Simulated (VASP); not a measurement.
# Te2As (P6/mmm) in VASP: single point with PBE

Aim: the single point of Te2As with PBE.

Everything below comes from runs of VASP 6.6.1. Logs are shortened: lines on timing, memory, paths and dates and some standing lists are left out, and cuts for length are marked.

### Step 1. The cell of the first run

It takes space group P6/mmm (No. 191, hexagonal). The conventional cell has a = 5.235 Å, b = 5.235 Å, c = 9.079 Å, α = 90.00°, β = 90.00°, γ = 120.00°. Within 3.7 Å of Te (site symmetry 3m) lie 1 As at 2.83 Å and 4 Te at 3.02 to 3.42 Å. Within 3.7 Å of As (site symmetry -6m2) lie 2 Te at 2.83 Å and 3 As at 3.02 Å.

The cell was generated, and may not be a known phase.

### Step 2. Single point, PBE

Contents of INCAR:

```
ALGO     = Normal         # electronic algorithm
EDIFF    = 1E-6           # SCF threshold, eV
ENCUT    = 500            # plane-wave cutoff, eV
GGA      = PE             # functional
GGA_COMPAT= False        
ISIF     = 2              # what is computed and relaxed
ISMEAR   = 0              # smearing method
LASPH    = True           # aspherical terms in the spheres
LCHARG   = False          # write CHGCAR
LREAL    = False          # projectors in reciprocal space
LWAVE    = False          # write WAVECAR
NBANDS   = 26             # bands
NELM     = 120            # most SCF steps
PREC     = Accurate       # precision mode
SIGMA    = 0.2            # smearing width, eV
```

Contents of KPOINTS:

```
k-points
0
Gamma
  4 4 2
```

Contents of POSCAR:

```
Te2As
1.0
    5.2354950876      0.0000000032      0.0000000000
   -2.6177475466      4.5340717456      0.0000000000
    0.0000000000      0.0000000000      9.0792671189
Te As
4 2
Direct
    0.3333333333      0.6666666667      0.1882658121
    0.6666666667      0.3333333333      0.1882658121
    0.6666666667      0.3333333333      0.8117341879
    0.3333333333      0.6666666667      0.8117341879
    0.3333333333      0.6666666667      0.5000000000
    0.6666666667      0.3333333333      0.5000000000
```

Potentials or basis: VASP PAW PBE potentials, release 64 (Te, As).

On the command line:

```
$ cat potpaw_PBE.64/Te/POTCAR potpaw_PBE.64/As/POTCAR > POTCAR
$ mpirun -np 1 vasp_std > vasp.out
```

OUTCAR:

```text
EDIFF = 1E-6
   ENCUT = 500
   GGA = PE
   ISIF = 2
   ISMEAR = 0
   LASPH = True
   LREAL = False
   NELM = 120
   PREC = Accurate

 ion  position               nearest neighbor table
   1  0.333  0.667  0.188-   5 2.83   2 3.02   2 3.02   2 3.02   4 3.42
   2  0.667  0.333  0.188-   6 2.83   1 3.02   1 3.02   1 3.02   3 3.42
   3  0.667  0.333  0.812-   6 2.83   4 3.02   4 3.02   4 3.02   2 3.42
   4  0.333  0.667  0.812-   5 2.83   3 3.02   3 3.02   3 3.02   1 3.42
   5  0.333  0.667  0.500-   1 2.83   4 2.83
   6  0.667  0.333  0.500-   2 2.83   3 2.83

  LATTYP: Found a hexagonal cell.
 ALAT       =     5.2354950876
 C/A-ratio  =     1.7341754633

  Lattice vectors:

 A1 = (   5.2354950876,   0.0000000032,   0.0000000000)
 A2 = (  -2.6177475466,   4.5340717456,   0.0000000000)
 A3 = (   0.0000000000,   0.0000000000,   9.0792671189)

Analysis of symmetry for initial positions (statically):
=====================================================================
 Subroutine PRICEL returns:
 Original cell was already a primitive cell.

 Routine SETGRP: Setting up the symmetry group for a
 hexagonal supercell.

 Subroutine GETGRP returns: Found 24 space group operations
 (whereof 24 operations were pure point group operations)
 out of a pool of 24 trial point group operations.

The static configuration has the point symmetry D_6h.

Analysis of symmetry for dynamics (positions and initial velocities):
=====================================================================
 Subroutine PRICEL returns:
 Original cell was already a primitive cell.

 Routine SETGRP: Setting up the symmetry group for a
 hexagonal supercell.

 Subroutine GETGRP returns: Found 24 space group operations
 (whereof 24 operations were pure point group operations)
 out of a pool of 24 trial point group operations.

The dynamic configuration has the point symmetry D_6h.

 Subroutine INISYM returns: Found 24 space group operations
 (whereof 24 operations are pure point group operations),
 and found     1 'primitive' translations

----------------------------------------------------------------------------------------

                                     Primitive cell

  volume of cell :     215.5246

  direct lattice vectors                    reciprocal lattice vectors
     5.235495088  0.000000003  0.000000000     0.191003904  0.110276155  0.000000000
    -2.617747547  4.534071746  0.000000000    -0.000000000  0.220552311  0.000000000
     0.000000000  0.000000000  9.079267119     0.000000000  0.000000000  0.110141048

  length of vectors
     5.235495088  5.235495088  9.079267119     0.220552311  0.220552311  0.110141048

  position of ions in fractional coordinates (direct lattice)
     0.333333333  0.666666667  0.188265812
     0.666666667  0.333333333  0.188265812
     0.666666667  0.333333333  0.811734188
     0.333333333  0.666666667  0.811734188
     0.333333333  0.666666667  0.500000000
     0.666666667  0.333333333  0.500000000

  ion indices of the primitive-cell ions
   primitive index   ion index
                 1           1
                 2           2
                 3           3
                 4           4
                 5           5
                 6           6

----------------------------------------------------------------------------------------

 KPOINTS: k-points

Automatic generation of k-mesh.
 Grid dimensions read from file:
 generate k-points for:    4    4    2

 Generating k-lattice:

  Cartesian coordinates                     Fractional coordinates (reciprocal lattice)
     0.047750976  0.027569039  0.000000000     0.250000000  0.000000000  0.000000000
    -0.000000000  0.055138078  0.000000000     0.000000000  0.250000000  0.000000000
     0.000000000  0.000000000  0.055070524     0.000000000  0.000000000  0.500000000

  Length of vectors
     0.055138078  0.055138078  0.055070524

  Shift w.r.t. Gamma in fractional coordinates (k-lattice)
     0.000000000  0.000000000  0.000000000

 Subroutine IBZKPT returns following result:
 ===========================================

 Found      8 irreducible k-points:

 Following reciprocal coordinates:
            Coordinates               Weight
  0.000000  0.000000  0.000000      1.000000
  0.250000  0.000000  0.000000      6.000000
  0.500000  0.000000  0.000000      3.000000
  0.250000  0.250000  0.000000      6.000000
  0.000000  0.000000  0.500000      1.000000
  0.250000  0.000000  0.500000      6.000000
  0.500000  0.000000  0.500000      3.000000
  0.250000  0.250000  0.500000      6.000000
   k-points           NKPTS =      8   k-points in BZ     NKDIM =      8   number of bands    NBANDS=     26
   number of dos      NEDOS =    301   number of ions     NIONS =      6
   total plane-waves  NPLWV = 112000
   dimension x,y,z NGX =    40 NGY =   40 NGZ =   70
   dimension x,y,z NGXF=    80 NGYF=   80 NGZF=  140
   ions per type =               4   2
   NGX,Y,Z   is equivalent  to a cutoff of  12.70, 12.70, 12.82 a.u.
   NGXF,Y,Z  is equivalent  to a cutoff of  25.40, 25.40, 25.63 a.u.
 SYSTEM =  unknown system
   PREC   = accura    normal or accurate (medium, high low for compatibility)
   ISTART =      0    job   : 0-new  1-cont  2-samecut
   ICHARG =      2    charge: 1-file 2-atom 10-const
   ISPIN  =      1    spin polarized calculation?
   LNONCOLLINEAR =      F non collinear calculations
   LSORBIT =      F    spin-orbit coupling
   LASPH  =      T    aspherical Exc in radial PAW
   ENCUT  =  500.0 eV  36.75 Ry    6.06 a.u.   9.55  9.55 16.55*2*pi/ulx,y,z
   NELM   =    120;   NELMIN=  2; NELMDL= -5     # of ELM steps
   EDIFF  = 0.1E-05   stopping-criterion for ELM
   LREAL  =      F    real-space projection
   EDIFFG = 0.1E-04   stopping-criterion for IOM
   NSW    =      0    number of steps for IOM
   IBRION =     -1    ionic relax: 0-MD 1-quasi-New 2-CG
   NFREE  =      0    steps in history (QN), initial steepest desc. (CG)
   ISIF   =      2    stress and relaxation
   ISYM   =      2    0-nonsym 1-usesym 2-fastsym
   POTIM  = 0.5000    time-step for ionic-motion
   TEBEG  =    0.0;   TEEND  =   0.0 temperature during run
   PSTRESS=    0.0 pullay stress
   NELECT =      34.0000    total number of electrons
   NUPDOWN=      -1.0000    fix difference up-down
   EMIN   =  10.00;   EMAX   =-10.00  energy-range for DOS
   EFERMI =   0.00;   METHOD = LEGACY
   ISMEAR =     0;   SIGMA  =   0.20  broadening in eV -4-tet -1-fermi 0-gaus
   EFERMI_NEDOS =   21; number of points for ismear=-14 and -15
   IALGO  =     38    algorithm
   IMIX   =      4    mixing-type and parameters
     AMIX     =   0.40;   BMIX     =  1.00
     AMIX_MAG =   1.60;   BMIX_MAG =  1.00
  volume/ion in A,a.u.               =      35.92       242.41
  Fermi-wavevector in a.u.,A,eV,Ry     =   0.884577  1.671608 10.646231  0.782476
  Thomas-Fermi vector in A             =   2.005495
   LORBIT       =      0    0 simple, 1 ext, 2 COOP (PROOUT), +10 PAW based schemes
   GGA     = PE    functional components
   LHFCALC =     F    Hartree Fock is set to
   AEXX    =    0.0000 exact exchange contribution
   IVDW    =     0    specifies the selected vdW correction
   LEPSILON=     F    determine dielectric tensor
   LRPA    =     F    only Hartree local field effects (RPA)
 non-spin polarized calculation
 Gauss-broadening in eV      SIGMA  =   0.20
  energy-cutoff  :      500.00
  volume of cell :      215.52
 maximum number of plane-waves:      5529
 NGX is ok and might be reduce to    40

 number of electron      33.9999998 magnetization

 Free energy of the ion-electron system (eV)
  ---------------------------------------------------
  ext. energy  EPLUGINS =         0.00000000
  ---------------------------------------------------
  free energy    TOTEN  =       -19.95911876 eV

  energy without entropy =      -19.90844472  energy(sigma->0) =      -19.93378174

 E-fermi :   4.0174     XC(G=0):  -8.2818

 val. band max:        3.9237971612   @ k =   0.2500   0.2500   0.0000
 cond. band min:       4.1086882444   @ k =   0.5000   0.0000   0.0000
 fundamental gap:      0.1848910832
 Fermi energy:         4.0174024150

 k-point     1 :       0.0000    0.0000    0.0000
  band No.  band energies     occupation
      1      -9.4903      2.00000
      2      -8.6766      2.00000
      3      -7.1022      2.00000
      4      -6.1445      2.00000
      5      -5.0698      2.00000
      6      -4.0281      2.00000
[... 18 lines left out ...]
     25       9.3845      0.00000
     26       9.4550      0.00000

 k-point     2 :       0.2500    0.0000    0.0000
  band No.  band energies     occupation
      1      -9.1929      2.00000
      2      -8.3692      2.00000
      3      -6.8317      2.00000
      4      -6.8101      2.00000
      5      -5.8334      2.00000
      6      -4.6605      2.00000
[... 18 lines left out ...]
     25       9.2905      0.00000
     26       9.5794      0.00000

 k-point     3 :       0.5000    0.0000    0.0000
  band No.  band energies     occupation
      1      -8.6578      2.00000
      2      -7.8126      2.00000
      3      -7.6549      2.00000
      4      -6.7539      2.00000
      5      -6.3463      2.00000
      6      -5.4336      2.00000
[... 18 lines left out ...]
     25       8.4094      0.00000
     26       9.2546      0.00000

 k-point     4 :       0.2500    0.2500    0.0000
  band No.  band energies     occupation
      1      -8.6647      2.00000
      2      -7.8198      2.00000
      3      -7.6410      2.00000
      4      -6.7385      2.00000
      5      -6.3520      2.00000
      6      -5.4217      2.00000
[... 18 lines left out ...]
     25       8.3807      0.00000
     26       8.5441      0.00000

 k-point     5 :       0.0000    0.0000    0.5000
  band No.  band energies     occupation
      1      -9.1760      2.00000
      2      -9.1673      2.00000
      3      -6.7811      2.00000
      4      -5.9281      2.00000
      5      -5.5773      2.00000
      6      -3.5498      2.00000
[... 18 lines left out ...]
     25       8.3881      0.00000
     26       8.4179      0.00000

 k-point     6 :       0.2500    0.0000    0.5000
  band No.  band energies     occupation
      1      -8.8757      2.00000
      2      -8.8682      2.00000
      3      -6.5606      2.00000
      4      -6.5043      2.00000
      5      -6.3366      2.00000
      6      -4.2387      2.00000
[... 18 lines left out ...]
     25       8.2675      0.00000
     26       8.6373      0.00000

 k-point     7 :       0.5000    0.0000    0.5000
  band No.  band energies     occupation
      1      -8.3525      2.00000
      2      -8.3110      2.00000
      3      -7.3743      2.00000
      4      -7.2550      2.00000
      5      -6.0055      2.00000
      6      -5.0573      2.00000
[... 18 lines left out ...]
     25       7.9618      0.00000
     26       8.2315      0.00000

 k-point     8 :       0.2500    0.2500    0.5000
  band No.  band energies     occupation
      1      -8.3588      2.00000
      2      -8.3185      2.00000
      3      -7.3616      2.00000
      4      -7.2388      2.00000
      5      -6.0113      2.00000
      6      -5.0449      2.00000
[... 18 lines left out ...]
     25       7.7724      0.00000
     26       8.4289      0.00000

------------------------ aborting loop because EDIFF is reached ----------------------------------------

  FORCE on cell =-STRESS in cart. coord.  units (eV):
  Direction    XX          YY          ZZ          XY          YZ          ZX
  --------------------------------------------------------------------------------------
  -------------------------------------------------------------------------------------
  Total        0.1249111      0.1249111      0.9690347     -0.0000000      0.0000000     -0.0000000
  in kB        0.9285700      0.9285700      7.2036558     -0.0000000      0.0000000     -0.0000000
  external PRESSURE =       3.0202653 kB  Pullay stress =       0.0000000 kB

 VOLUME and BASIS-vectors are now :
 -----------------------------------------------------------------------------
  energy-cutoff  :      500.00
  volume of cell :      215.52
      direct lattice vectors                 reciprocal lattice vectors
     5.235495088  0.000000003  0.000000000     0.191003904  0.110276155  0.000000000
    -2.617747547  4.534071746  0.000000000    -0.000000000  0.220552311  0.000000000
     0.000000000  0.000000000  9.079267119     0.000000000  0.000000000  0.110141048

 POSITION                                       TOTAL-FORCE (eV/Angst)
 -----------------------------------------------------------------------------------
     -0.00000      3.02271      1.70932         0.000000     -0.000000      0.013323
      2.61775      1.51136      1.70932         0.000000      0.000000      0.013323
      2.61775      1.51136      7.36995        -0.000000      0.000000     -0.013323
     -0.00000      3.02271      7.36995        -0.000000      0.000000     -0.013323
     -0.00000      3.02271      4.53963        -0.000000     -0.000000      0.000000
      2.61775      1.51136      4.53963         0.000000      0.000000      0.000000
 -----------------------------------------------------------------------------------
    total drift:                                0.000000      0.000000     -0.000000

  FREE ENERGIE OF THE ION-ELECTRON SYSTEM (eV)
  ---------------------------------------------------
  free  energy   TOTEN  =       -19.9591187618 eV

  energy  without entropy=      -19.9084447202  energy(sigma->0) =      -19.93378174
```

Run time: 56 s. Hardware: 1 thread of Intel Xeon 8481C, shared host; peak memory 0.31 GiB.

Results:

- Free energy: -19.9591 eV
- Pressure: 0.3 GPa
- Largest force: 0.013 eV/Å
- Band gap on the k mesh: zero (bands 17 and 18 overlap by 1.11 eV)

Forces on the atoms (eV/Å):
```
Te   0.000  0.000  0.013
Te   0.000  0.000  0.013
Te   0.000  0.000 -0.013
Te   0.000  0.000 -0.013
As   0.000  0.000  0.000
As   0.000  0.000  0.000
```

Caveat: spin-orbit coupling is left out, which moves the levels of the heavy elements.

The gap in the log of VASP goes by the Fermi energy; the results here count the filled bands.